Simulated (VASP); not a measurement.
# Sr2NbGaO6 (Fm-3m) in VASP: single point with LDA

Aim: the single point of Sr2NbGaO6 with LDA.

Program: VASP 6.6.1. These are calculated values, not measurements. Logs are shortened: lines on timing, memory, paths and dates and some standing lists are left out, and cuts for length are marked.

## 1. The cell of the first run

The structure is cubic, space group Fm-3m (No. 225). The conventional cell has a = 8.000 Å, b = 8.000 Å, c = 8.000 Å, α = 90.00°, β = 90.00°, γ = 90.00°. Within 3.7 Å of Sr (site symmetry -43m) lie 12 O at 2.83 Å and 4 Nb at 3.46 Å and 4 Ga at 3.46 Å. Nb (site symmetry m-3m) has 6 O at 2.01 Å within 2.7 Å. Within 2.6 Å of Ga (site symmetry m-3m) lie 6 O at 1.99 Å. Within 2.6 Å of O (site symmetry 4mm) lie 1 Ga at 1.99 Å and 1 Nb at 2.01 Å.

## 2. Single point, LDA

INCAR

```
SYSTEM = Sr2NbGaO6
PREC = Accurate
ENCUT = 600
EDIFF = 1E-6
ISMEAR = 0
SIGMA = 0.01
LREAL = .FALSE.
LASPH = .TRUE.
NELM = 120
ALGO = Normal
ISIF = 2
LWAVE = .FALSE.
LCHARG = .FALSE.
GGA = CA
NBANDS = 52
GGA_COMPAT = .FALSE.
```

KPOINTS

```
Automatic mesh
0
G
  4 4 4
  0 0 0
```

POSCAR

```
Sr2NbGaO6
1.0
    0.0000000000      4.0002040000      4.0002040000
    4.0002040000      0.0000000000      4.0002040000
    4.0002040000      4.0002040000      0.0000000000
Sr Nb Ga O
2 1 1 6
Direct
    0.2500000000      0.2500000000      0.2500000000
    0.7500000000      0.7500000000      0.7500000000
    0.0000000000      0.0000000000      0.0000000000
    0.5000000000      0.5000000000      0.5000000000
    0.7492160000      0.2507840000      0.2507840000
    0.2507840000      0.7492160000      0.7492160000
    0.2507840000      0.2507840000      0.7492160000
    0.7492160000      0.7492160000      0.2507840000
    0.2507840000      0.7492160000      0.2507840000
    0.7492160000      0.2507840000      0.7492160000
```

Potentials or basis: VASP PAW LDA potentials, release 64 (Sr_sv, Nb_sv, Ga_d, O).

Run with:

```sh
> cat potpaw_LDA.64/Sr_sv/POTCAR potpaw_LDA.64/Nb_sv/POTCAR potpaw_LDA.64/Ga_d/POTCAR potpaw_LDA.64/O/POTCAR > POTCAR
> mpirun -np 1 vasp_std > vasp.out
```

OUTCAR:

```text
SYSTEM = Sr2NbGaO6
   PREC = Accurate
   ENCUT = 600
   EDIFF = 1E-6
   ISMEAR = 0
   LREAL = .FALSE.
   LASPH = .TRUE.
   NELM = 120
   ISIF = 2
   GGA = CA

 ion  position               nearest neighbor table
   1  0.250  0.250  0.250-   5 2.83   7 2.83   9 2.83   6 2.83   7 2.83  10 2.83   6 2.83   8 2.83
                             9 2.83   5 2.83   8 2.83  10 2.83   4 3.46   3 3.46   3 3.46   4 3.46
   2  0.750  0.750  0.750-   6 2.83   7 2.83   9 2.83   5 2.83   7 2.83  10 2.83   5 2.83   8 2.83
                             9 2.83   6 2.83   8 2.83  10 2.83   3 3.46   4 3.46   4 3.46   4 3.46
   3  0.000  0.000  0.000-   5 2.01   6 2.01   7 2.01   8 2.01   9 2.01  10 2.01   2 3.46   2 3.46
                             1 3.46   2 3.46   2 3.46   1 3.46   1 3.46   1 3.46
   4  0.500  0.500  0.500-   5 1.99   6 1.99   7 1.99   8 1.99   9 1.99  10 1.99   1 3.46   1 3.46
                             1 3.46   2 3.46   1 3.46   2 3.46   2 3.46   2 3.46
   5  0.749  0.251  0.251-   4 1.99   3 2.01   1 2.83   1 2.83   2 2.83   2 2.83
   6  0.251  0.749  0.749-   4 1.99   3 2.01   2 2.83   1 2.83   1 2.83   2 2.83
   7  0.251  0.251  0.749-   4 1.99   3 2.01   1 2.83   1 2.83   2 2.83   2 2.83
   8  0.749  0.749  0.251-   4 1.99   3 2.01   2 2.83   1 2.83   1 2.83   2 2.83
   9  0.251  0.749  0.251-   4 1.99   3 2.01   1 2.83   1 2.83   2 2.83   2 2.83
  10  0.749  0.251  0.749-   4 1.99   3 2.01   2 2.83   1 2.83   1 2.83   2 2.83

  LATTYP: Found a face centered cubic cell.
 ALAT       =     8.0004080000

  Lattice vectors:

 A1 = (   0.0000000000,   4.0002040000,   4.0002040000)
 A2 = (   4.0002040000,   0.0000000000,   4.0002040000)
 A3 = (   4.0002040000,   4.0002040000,   0.0000000000)

Analysis of symmetry for initial positions (statically):
=====================================================================
 Subroutine PRICEL returns:
 Original cell was already a primitive cell.

 Routine SETGRP: Setting up the symmetry group for a
 face centered cubic supercell.

 Subroutine GETGRP returns: Found 48 space group operations
 (whereof 48 operations were pure point group operations)
 out of a pool of 48 trial point group operations.

The static configuration has the point symmetry O_h .

Analysis of symmetry for dynamics (positions and initial velocities):
=====================================================================
 Subroutine PRICEL returns:
 Original cell was already a primitive cell.

 Routine SETGRP: Setting up the symmetry group for a
 face centered cubic supercell.

 Subroutine GETGRP returns: Found 48 space group operations
 (whereof 48 operations were pure point group operations)
 out of a pool of 48 trial point group operations.

The dynamic configuration has the point symmetry O_h .

 Subroutine INISYM returns: Found 48 space group operations
 (whereof 48 operations are pure point group operations),
 and found     1 'primitive' translations

----------------------------------------------------------------------------------------

                                     Primitive cell

  volume of cell :     128.0196

  direct lattice vectors                    reciprocal lattice vectors
     0.000000000  4.000204000  4.000204000    -0.124993625  0.124993625  0.124993625
     4.000204000  0.000000000  4.000204000     0.124993625 -0.124993625  0.124993625
     4.000204000  4.000204000  0.000000000     0.124993625  0.124993625 -0.124993625

  length of vectors
     5.657142749  5.657142749  5.657142749     0.216495310  0.216495310  0.216495310

  position of ions in fractional coordinates (direct lattice)
     0.250000000  0.250000000  0.250000000
     0.750000000  0.750000000  0.750000000
     0.000000000  0.000000000  0.000000000
     0.500000000  0.500000000  0.500000000
     0.749216000  0.250784000  0.250784000
     0.250784000  0.749216000  0.749216000
     0.250784000  0.250784000  0.749216000
     0.749216000  0.749216000  0.250784000
     0.250784000  0.749216000  0.250784000
     0.749216000  0.250784000  0.749216000

  ion indices of the primitive-cell ions
   primitive index   ion index
                 1           1
                 2           2
                 3           3
                 4           4
                 5           5
                 6           6
                 7           7
                 8           8
                 9           9
                10          10

----------------------------------------------------------------------------------------

 KPOINTS: Automatic mesh

Automatic generation of k-mesh.
 Grid dimensions read from file:
 generate k-points for:    4    4    4

 Generating k-lattice:

  Cartesian coordinates                     Fractional coordinates (reciprocal lattice)
    -0.031248406  0.031248406  0.031248406     0.250000000  0.000000000  0.000000000
     0.031248406 -0.031248406  0.031248406     0.000000000  0.250000000  0.000000000
     0.031248406  0.031248406 -0.031248406     0.000000000  0.000000000  0.250000000

  Length of vectors
     0.054123827  0.054123827  0.054123827

  Shift w.r.t. Gamma in fractional coordinates (k-lattice)
     0.000000000  0.000000000  0.000000000

 Subroutine IBZKPT returns following result:
 ===========================================

 Found      8 irreducible k-points:

 Following reciprocal coordinates:
            Coordinates               Weight
  0.000000  0.000000  0.000000      1.000000
  0.250000  0.000000  0.000000      8.000000
  0.500000  0.000000  0.000000      4.000000
  0.250000  0.250000  0.000000      6.000000
  0.500000  0.250000  0.000000     24.000000
 -0.250000  0.250000  0.000000     12.000000
  0.500000  0.500000  0.000000      3.000000
 -0.250000  0.500000  0.250000      6.000000
   k-points           NKPTS =      8   k-points in BZ     NKDIM =      8   number of bands    NBANDS=     52
   number of dos      NEDOS =    301   number of ions     NIONS =     10
   total plane-waves  NPLWV = 110592
   dimension x,y,z NGX =    48 NGY =   48 NGZ =   48
   dimension x,y,z NGXF=    96 NGYF=   96 NGZF=   96
   ions per type =               2   1   1   6
   NGX,Y,Z   is equivalent  to a cutoff of  14.11, 14.11, 14.11 a.u.
   NGXF,Y,Z  is equivalent  to a cutoff of  28.21, 28.21, 28.21 a.u.
 SYSTEM =  Sr2NbGaO6
   PREC   = accura    normal or accurate (medium, high low for compatibility)
   ISTART =      0    job   : 0-new  1-cont  2-samecut
   ICHARG =      2    charge: 1-file 2-atom 10-const
   ISPIN  =      1    spin polarized calculation?
   LNONCOLLINEAR =      F non collinear calculations
   LSORBIT =      F    spin-orbit coupling
   LASPH  =      T    aspherical Exc in radial PAW
   ENCUT  =  600.0 eV  44.10 Ry    6.64 a.u.  11.30 11.30 11.30*2*pi/ulx,y,z
   NELM   =    120;   NELMIN=  2; NELMDL= -5     # of ELM steps
   EDIFF  = 0.1E-05   stopping-criterion for ELM
   LREAL  =      F    real-space projection
   EDIFFG = 0.1E-04   stopping-criterion for IOM
   NSW    =      0    number of steps for IOM
   IBRION =     -1    ionic relax: 0-MD 1-quasi-New 2-CG
   NFREE  =      0    steps in history (QN), initial steepest desc. (CG)
   ISIF   =      2    stress and relaxation
   ISYM   =      2    0-nonsym 1-usesym 2-fastsym
   POTIM  = 0.5000    time-step for ionic-motion
   TEBEG  =    0.0;   TEEND  =   0.0 temperature during run
   PSTRESS=    0.0 pullay stress
   NELECT =      82.0000    total number of electrons
   NUPDOWN=      -1.0000    fix difference up-down
   EMIN   =  10.00;   EMAX   =-10.00  energy-range for DOS
   EFERMI =   0.00;   METHOD = LEGACY
   ISMEAR =     0;   SIGMA  =   0.01  broadening in eV -4-tet -1-fermi 0-gaus
   EFERMI_NEDOS =   21; number of points for ismear=-14 and -15
   IALGO  =     38    algorithm
   IMIX   =      4    mixing-type and parameters
     AMIX     =   0.40;   BMIX     =  1.00
     AMIX_MAG =   1.60;   BMIX_MAG =  1.00
  volume/ion in A,a.u.               =      12.80        86.39
  Fermi-wavevector in a.u.,A,eV,Ry     =   1.411196  2.666774 27.095647  1.991474
  Thomas-Fermi vector in A             =   2.533072
   LORBIT       =      0    0 simple, 1 ext, 2 COOP (PROOUT), +10 PAW based schemes
   GGA     = CA    functional components
   LHFCALC =     F    Hartree Fock is set to
   AEXX    =    0.0000 exact exchange contribution
   IVDW    =     0    specifies the selected vdW correction
   LEPSILON=     F    determine dielectric tensor
   LRPA    =     F    only Hartree local field effects (RPA)
 non-spin polarized calculation
 Gauss-broadening in eV      SIGMA  =   0.01
  energy-cutoff  :      600.00
  volume of cell :      128.02
 maximum number of plane-waves:      4314
 NGX is ok and might be reduce to    48

 number of electron      82.0000004 magnetization

 Free energy of the ion-electron system (eV)
  ---------------------------------------------------
  ext. energy  EPLUGINS =         0.00000000
  ---------------------------------------------------
  free energy    TOTEN  =       -81.09741246 eV

  energy without entropy =      -81.09741246  energy(sigma->0) =      -81.09741246

 E-fermi :   3.6314     XC(G=0): -11.5661

 val. band max:        3.5098021255   @ k =   0.0000   0.0000   0.0000
 cond. band min:       6.6191179964   @ k =   0.0000   0.0000   0.0000
 fundamental gap:      3.1093158709
 Fermi energy:         3.6314486003

 k-point     1 :       0.0000    0.0000    0.0000
  band No.  band energies     occupation
      1     -51.0276      2.00000
      2     -29.1842      2.00000
      3     -29.1385      2.00000
      4     -27.3580      2.00000
      5     -27.3580      2.00000
      6     -27.3580      2.00000
[... 44 lines left out ...]
     51      10.6575      0.00000
     52      11.5997      0.00000
[... 383 lines left out ...]
     51      11.3752      0.00000
     52      11.6132      0.00000

------------------------ aborting loop because EDIFF is reached ----------------------------------------

  FORCE on cell =-STRESS in cart. coord.  units (eV):
  Direction    XX          YY          ZZ          XY          YZ          ZX
  --------------------------------------------------------------------------------------
  -------------------------------------------------------------------------------------
  Total      -10.0735937    -10.0735937    -10.0735937      0.0000000      0.0000000     -0.0000000
  in kB     -126.0719865   -126.0719865   -126.0719865      0.0000000      0.0000000     -0.0000000
  external PRESSURE =    -126.0719865 kB  Pullay stress =       0.0000000 kB

 VOLUME and BASIS-vectors are now :
 -----------------------------------------------------------------------------
  energy-cutoff  :      600.00
  volume of cell :      128.02
      direct lattice vectors                 reciprocal lattice vectors
     0.000000000  4.000204000  4.000204000    -0.124993625  0.124993625  0.124993625
     4.000204000  0.000000000  4.000204000     0.124993625 -0.124993625  0.124993625
     4.000204000  4.000204000  0.000000000     0.124993625  0.124993625 -0.124993625

 POSITION                                       TOTAL-FORCE (eV/Angst)
 -----------------------------------------------------------------------------------
      2.00010      2.00010      2.00010        -0.000000     -0.000000      0.000000
      6.00031      6.00031      6.00031        -0.000000     -0.000000     -0.000000
      0.00000      0.00000      0.00000         0.000000      0.000000     -0.000000
      4.00020      4.00020      4.00020         0.000000      0.000000      0.000000
      2.00637      4.00020      4.00020        -0.533874      0.000000      0.000000
      5.99403      4.00020      4.00020         0.533874      0.000000      0.000000
      4.00020      4.00020      2.00637         0.000000      0.000000     -0.533874
      4.00020      4.00020      5.99403         0.000000      0.000000      0.533874
      4.00020      2.00637      4.00020         0.000000     -0.533874      0.000000
      4.00020      5.99403      4.00020         0.000000      0.533874      0.000000
 -----------------------------------------------------------------------------------
    total drift:                                0.000000      0.000000     -0.000000

  FREE ENERGIE OF THE ION-ELECTRON SYSTEM (eV)
  ---------------------------------------------------
  free  energy   TOTEN  =       -81.0974124621 eV

  energy  without entropy=      -81.0974124621  energy(sigma->0) =      -81.09741246
```

It took 2.8 min on 1 thread of Intel Xeon 8481C, shared host; peak memory 0.29 GiB.

What came out:

| Item | Value |
| --- | --- |
| Free energy | -81.0974 eV |
| Pressure | -12.6 GPa |
| Largest force | 0.534 eV/Å |
| Band gap on the k mesh | 3.11 eV |

Forces in eV/Å, atoms in the order of the input:
```
Sr   0.000  0.000  0.000
Sr   0.000  0.000  0.000
Nb   0.000  0.000  0.000
Ga   0.000  0.000  0.000
O   -0.534  0.000  0.000
O    0.534  0.000  0.000
O    0.000  0.000 -0.534
O    0.000  0.000  0.534
O    0.000 -0.534  0.000
O    0.000  0.534  0.000
```

Levels at points of the mesh, in eV from the valence-band top:
| k point | band 39 | band 40 | band 41 | band 42 | band 43 | band 44 |
| --- | --- | --- | --- | --- | --- | --- |
| (0.00, 0.00, 0.00) | 0.00 | 0.00 | 0.00 | 3.11 | 3.11 | 3.11 |
| (0.50, 0.00, 0.00) | -0.54 | -0.51 | -0.51 | 3.42 | 3.53 | 3.53 |
| (0.50, 0.50, 0.00) | -0.98 | -0.98 | -0.08 | 3.18 | 4.12 | 4.12 |

Caveat: the cell stands under tension. A k mesh can miss the band edges.
